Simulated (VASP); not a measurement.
# Sc4Al in VASP: notebook

Sc4Al is run at these levels: PBE; tasks: single point.

Everything below comes from runs of VASP 6.6.1. Logs are shortened: lines on timing, memory, paths and dates and some standing lists are left out, and cuts for length are marked.

## Step 1: The cell of the first run

Symmetry: I4/m, No. 87, tetragonal system. Conventional cell: a = 7.069 Å, b = 7.069 Å, c = 4.473 Å, α = 90.00°, β = 90.00°, γ = 90.00°. Sc (site symmetry m) has 9 Sc at 3.09 to 3.21 Å and 3 Al at 3.11 to 3.18 Å within 4.1 Å. Within 4.1 Å of Sc (site symmetry m) lie 9 Sc at 3.09 to 3.21 Å and 3 Al at 3.11 to 3.18 Å. Al (site symmetry 4/m) has 12 Sc at 3.11 to 3.18 Å within 4.1 Å.

## Step 2: Single point, PBE

The input, INCAR:

```
PREC = Accurate
ENCUT = 520
EDIFF = 1E-7
ISMEAR = 0
SIGMA = 0.2
LREAL = F
LASPH = T
NELM = 60
ALGO = Fast
ISIF = 2
LWAVE = F
LCHARG = F
GGA = PE
NBANDS = 58
```

The input, KPOINTS:

```
Automatic mesh
0
Gamma
  4 4 4
```

The input, POSCAR:

```
Sc4Al
1.0
   -3.5345510000     -3.5345510000      2.2365020000
   -3.5345510000      3.5345510000      2.2365020000
   -7.0691020000      0.0000000000     -4.4730040000
Sc Al
8 2
Direct
    0.0033640000      0.6050820000      0.8042230000
    0.5033640000      0.1050820000      0.3042230000
    0.5088755000      0.2919835000      0.9004295000
    0.0088755000      0.7919835000      0.4004295000
    0.9911245000      0.2080165000      0.5995705000
    0.4911245000      0.7080165000      0.0995705000
    0.4966360000      0.8949180000      0.6957770000
    0.9966360000      0.3949180000      0.1957770000
    0.0000000000      0.0000000000      0.0000000000
    0.5000000000      0.5000000000      0.5000000000
```

Potentials or basis: VASP PAW PBE potentials, release 64 (Sc_sv, Al).

Command:

```
$ cat potpaw_PBE.64/Sc_sv/POTCAR potpaw_PBE.64/Al/POTCAR > POTCAR
$ mpirun -np 1 vasp_std > vasp.out
```

OUTCAR:

```text
PREC = Accurate
   ENCUT = 520
   EDIFF = 1E-7
   ISMEAR = 0
   LREAL = F
   LASPH = T
   NELM = 60
   ISIF = 2
   GGA = PE

 ion  position               nearest neighbor table
   1  0.003  0.605  0.804-   7 3.09   8 3.09   9 3.11  10 3.18   9 3.18   4 3.18   5 3.18   3 3.18
                             6 3.18   3 3.20   5 3.20   7 3.21
   2  0.503  0.105  0.304-   7 3.09   8 3.09  10 3.11   9 3.18  10 3.18   4 3.18   6 3.18   3 3.18
                             5 3.18   4 3.20   6 3.20   8 3.21
   3  0.509  0.292  0.900-   5 3.09   6 3.09   9 3.11  10 3.18   9 3.18   2 3.18   7 3.18   8 3.18
                             1 3.18   7 3.20   1 3.20   6 3.21
   4  0.009  0.792  0.400-   6 3.09   5 3.09  10 3.11   9 3.18  10 3.18   2 3.18   8 3.18   7 3.18
                             1 3.18   8 3.20   2 3.20   5 3.21
   5  0.991  0.208  0.600-   4 3.09   3 3.09  10 3.11   9 3.18  10 3.18   8 3.18   2 3.18   7 3.18
                             1 3.18   7 3.20   1 3.20   4 3.21
   6  0.491  0.708  0.100-   3 3.09   4 3.09   9 3.11   9 3.18  10 3.18   8 3.18   1 3.18   7 3.18
                             2 3.18   8 3.20   2 3.20   3 3.21
   7  0.497  0.895  0.696-   1 3.09   2 3.09  10 3.11   9 3.18  10 3.18   6 3.18   4 3.18   5 3.18
                             3 3.18   3 3.20   5 3.20   1 3.21
   8  0.997  0.395  0.196-   1 3.09   2 3.09   9 3.11   9 3.18  10 3.18   6 3.18   3 3.18   5 3.18
                             4 3.18   4 3.20   6 3.20   2 3.21
   9  0.000  0.000  0.000-   3 3.11   6 3.11   1 3.11   8 3.11   1 3.18   4 3.18   5 3.18   3 3.18
                             7 3.18   2 3.18   8 3.18   6 3.18
  10  0.500  0.500  0.500-   4 3.11   5 3.11   2 3.11   7 3.11   3 3.18   2 3.18   1 3.18   6 3.18
                             4 3.18   8 3.18   7 3.18   5 3.18

  LATTYP: Found a base centered monoclinic cell.
 ALAT       =     8.3654030310
 B/A-ratio  =     0.8450402179
 C/A-ratio  =     1.0000000000
 COS(beta)  =    -0.4281859397

  Lattice vectors:

 A1 = (   3.5345510000,   3.5345510000,  -2.2365020000)
 A2 = (   3.5345510000,  -3.5345510000,  -2.2365020000)
 A3 = (  -7.0691020000,   0.0000000000,  -4.4730040000)

Analysis of symmetry for initial positions (statically):
=====================================================================
 Subroutine PRICEL returns following result:

  LATTYP: Found a body centered tetragonal cell.
 ALAT       =     7.0691020000
 C/A-ratio  =     0.6327542027

  Lattice vectors:

 A1 = (  -3.5345510000,   3.5345510000,  -2.2365020000)
 A2 = (   3.5345510000,  -3.5345510000,  -2.2365020000)
 A3 = (  -3.5345510000,  -3.5345510000,   2.2365020000)

   2 primitive cells build up your supercell.

 Routine SETGRP: Setting up the symmetry group for a
 base centered monoclinic supercell.

 Subroutine GETGRP returns: Found  2 space group operations
 (whereof  2 operations were pure point group operations)
 out of a pool of  4 trial point group operations.

The static configuration has the point symmetry S_2 .

Analysis of symmetry for dynamics (positions and initial velocities):
=====================================================================
 Subroutine PRICEL returns following result:

  LATTYP: Found a body centered tetragonal cell.
 ALAT       =     7.0691020000
 C/A-ratio  =     0.6327542027

  Lattice vectors:

 A1 = (  -3.5345510000,   3.5345510000,  -2.2365020000)
 A2 = (   3.5345510000,  -3.5345510000,  -2.2365020000)
 A3 = (  -3.5345510000,  -3.5345510000,   2.2365020000)

   2 primitive cells build up your supercell.

 Routine SETGRP: Setting up the symmetry group for a
 base centered monoclinic supercell.

 Subroutine GETGRP returns: Found  2 space group operations
 (whereof  2 operations were pure point group operations)
 out of a pool of  4 trial point group operations.

The dynamic configuration has the point symmetry S_2 .

 Subroutine INISYM returns: Found  2 space group operations
 (whereof  2 operations are pure point group operations),
 and found     2 'primitive' translations

----------------------------------------------------------------------------------------

                                     Primitive cell

  volume of cell :     111.7629
[... 25 lines left out ...]

 KPOINTS: Automatic mesh

Automatic generation of k-mesh.
 Grid dimensions read from file:
 generate k-points for:    4    4    4

 Generating k-lattice:

  Cartesian coordinates                     Fractional coordinates (reciprocal lattice)
    -0.017682585 -0.035365171  0.027945425     0.250000000  0.000000000  0.000000000
    -0.017682585  0.035365171  0.027945425     0.000000000  0.250000000  0.000000000
    -0.017682585  0.000000000 -0.027945425     0.000000000  0.000000000  0.250000000

  Length of vectors
     0.048418137  0.048418137  0.033069935

  Shift w.r.t. Gamma in fractional coordinates (k-lattice)
     0.000000000  0.000000000  0.000000000

 Subroutine IBZKPT returns following result:
 ===========================================

 Found     36 irreducible k-points:

 Following reciprocal coordinates:
            Coordinates               Weight
  0.000000  0.000000  0.000000      1.000000
  0.250000  0.000000 -0.000000      2.000000
 -0.000000 -0.250000  0.000000      2.000000
  0.500000  0.000000 -0.000000      1.000000
  0.000000  0.500000 -0.000000      1.000000
  0.250000  0.250000 -0.000000      2.000000
[... 16 lines left out ...]
  0.500000  0.500000  0.250000      2.000000
 -0.250000  0.500000  0.250000      2.000000
 [... further k-points ...]
   k-points           NKPTS =     36   k-points in BZ     NKDIM =     36   number of bands    NBANDS=     58
   number of dos      NEDOS =    301   number of ions     NIONS =     10
   total plane-waves  NPLWV = 112896
   dimension x,y,z NGX =    42 NGY =   42 NGZ =   64
   dimension x,y,z NGXF=    84 NGYF=   84 NGZF=  128
   ions per type =               8   2
   NGX,Y,Z   is equivalent  to a cutoff of  12.75, 12.75, 12.72 a.u.
   NGXF,Y,Z  is equivalent  to a cutoff of  25.50, 25.50, 25.44 a.u.
 SYSTEM =  unknown system
   PREC   = accura    normal or accurate (medium, high low for compatibility)
   ISTART =      0    job   : 0-new  1-cont  2-samecut
   ICHARG =      2    charge: 1-file 2-atom 10-const
   ISPIN  =      1    spin polarized calculation?
   LNONCOLLINEAR =      F non collinear calculations
   LSORBIT =      F    spin-orbit coupling
   LASPH  =      T    aspherical Exc in radial PAW
   ENCUT  =  520.0 eV  38.22 Ry    6.18 a.u.  10.18 10.18 15.55*2*pi/ulx,y,z
   NELM   =     60;   NELMIN=  2; NELMDL= -5     # of ELM steps
   EDIFF  = 0.1E-06   stopping-criterion for ELM
   LREAL  =      F    real-space projection
   EDIFFG = 0.1E-05   stopping-criterion for IOM
   NSW    =      0    number of steps for IOM
   IBRION =     -1    ionic relax: 0-MD 1-quasi-New 2-CG
   NFREE  =      0    steps in history (QN), initial steepest desc. (CG)
   ISIF   =      2    stress and relaxation
   ISYM   =      2    0-nonsym 1-usesym 2-fastsym
   POTIM  = 0.5000    time-step for ionic-motion
   TEBEG  =    0.0;   TEEND  =   0.0 temperature during run
   PSTRESS=    0.0 pullay stress
   NELECT =      94.0000    total number of electrons
   NUPDOWN=      -1.0000    fix difference up-down
   EMIN   =  10.00;   EMAX   =-10.00  energy-range for DOS
   EFERMI =   0.00;   METHOD = LEGACY
   ISMEAR =     0;   SIGMA  =   0.20  broadening in eV -4-tet -1-fermi 0-gaus
   EFERMI_NEDOS =   21; number of points for ismear=-14 and -15
   IALGO  =     68    algorithm
   IMIX   =      4    mixing-type and parameters
     AMIX     =   0.40;   BMIX     =  1.00
     AMIX_MAG =   1.60;   BMIX_MAG =  1.00
  volume/ion in A,a.u.               =      22.35       150.84
  Fermi-wavevector in a.u.,A,eV,Ry     =   1.226521  2.317788 20.467963  1.504353
  Thomas-Fermi vector in A             =   2.361518
   LORBIT       =      0    0 simple, 1 ext, 2 COOP (PROOUT), +10 PAW based schemes
   GGA     = PE    functional components
   LHFCALC =     F    Hartree Fock is set to
   AEXX    =    0.0000 exact exchange contribution
   IVDW    =     0    specifies the selected vdW correction
   LEPSILON=     F    determine dielectric tensor
   LRPA    =     F    only Hartree local field effects (RPA)
 non-spin polarized calculation
 RMM-DIIS sequential band-by-band and
 Gauss-broadening in eV      SIGMA  =   0.20
  energy-cutoff  :      520.00
  volume of cell :      223.53
 maximum number of plane-waves:      6053
 NGX is ok and might be reduce to    42

 number of electron      94.0000011 magnetization

 Free energy of the ion-electron system (eV)
  ---------------------------------------------------
  ext. energy  EPLUGINS =         0.00000000
  ---------------------------------------------------
  free energy    TOTEN  =       -58.97396792 eV

  energy without entropy =      -58.64584289  energy(sigma->0) =      -58.80990540

 E-fermi :   4.3965     XC(G=0): -10.0437

 val. band max:        4.3923955801   @ k =   0.5000   0.5000   0.2500
 cond. band min:       4.4106159975   @ k =  -0.2500  -0.2500   0.2500
 fundamental gap:      0.0182204174
 Fermi energy:         4.3965112649

 k-point     1 :       0.0000    0.0000    0.0000
  band No.  band energies     occupation
      1     -44.9264      2.00000
      2     -44.8750      2.00000
      3     -44.8662      2.00000
      4     -44.8546      2.00000
      5     -44.8465      2.00000
      6     -44.8460      2.00000
[... 1453 lines left out ...]
     57       5.8041      0.00000
     58       5.9814      0.00000

 [... further k-points ...]

------------------------ aborting loop because EDIFF is reached ----------------------------------------

  FORCE on cell =-STRESS in cart. coord.  units (eV):
  Direction    XX          YY          ZZ          XY          YZ          ZX
  --------------------------------------------------------------------------------------
  -------------------------------------------------------------------------------------
  Total        0.2732083      0.2911215      0.2241696      0.0105205     -0.0014648      0.0022981
  in kB        1.9582888      2.0866858      1.6067916      0.0754082     -0.0104991      0.0164723
  external PRESSURE =       1.8839221 kB  Pullay stress =       0.0000000 kB

 VOLUME and BASIS-vectors are now :
 -----------------------------------------------------------------------------
  energy-cutoff  :      520.00
  volume of cell :      223.53
      direct lattice vectors                 reciprocal lattice vectors
    -3.534551000 -3.534551000  2.236502000    -0.070730342 -0.141460683  0.111781702
    -3.534551000  3.534551000  2.236502000    -0.070730342  0.141460683  0.111781702
    -7.069102000  0.000000000 -4.473004000    -0.070730342  0.000000000 -0.111781702

 POSITION                                       TOTAL-FORCE (eV/Angst)
 -----------------------------------------------------------------------------------
     -7.83572      2.12680     -2.23650        -0.005005     -0.017230      0.003039
     -4.30117     -1.40775      0.00000        -0.005005     -0.017230      0.003039
     -9.19590     -0.76662     -2.23650         0.016643     -0.006833      0.008113
     -5.66135      2.76794      0.00000         0.016643     -0.006833      0.008113
     -8.47685     -2.76794     -0.00000        -0.016643      0.006833     -0.008113
     -4.94230      0.76662      2.23650        -0.016643      0.006833     -0.008113
     -9.83704      1.40775      0.00000         0.005005      0.017230     -0.003039
     -6.30249     -2.12680      2.23650         0.005005      0.017230     -0.003039
      0.00000      0.00000      0.00000        -0.000000     -0.000000     -0.000000
     -7.06910      0.00000      0.00000        -0.000000     -0.000000     -0.000000
 -----------------------------------------------------------------------------------
    total drift:                               -0.000000      0.000000      0.000000

  FREE ENERGIE OF THE ION-ELECTRON SYSTEM (eV)
  ---------------------------------------------------
  free  energy   TOTEN  =       -58.9739679189 eV

  energy  without entropy=      -58.6458428871  energy(sigma->0) =      -58.80990540
```

Run time: 15 min. Hardware: 1 thread of AMD EPYC 7R13 (Zen 3), shared host; peak memory 0.51 GiB.

What came out:

```yaml
Free_energy: -58.9740 eV
Pressure: 0.2 GPa
Largest_force: 0.020 eV/Å
Band_gap_on_the_k_mesh: zero (bands 47 and 48 overlap by 0.24 eV)
```

Forces in eV/Å, atoms in the order of the input:
```
Sc  -0.005 -0.017  0.003
Sc  -0.005 -0.017  0.003
Sc   0.017 -0.007  0.008
Sc   0.017 -0.007  0.008
Sc  -0.017  0.007 -0.008
Sc  -0.017  0.007 -0.008
Sc   0.005  0.017 -0.003
Sc   0.005  0.017 -0.003
Al   0.000  0.000  0.000
Al   0.000  0.000  0.000
```

[end of part 1 of 3]
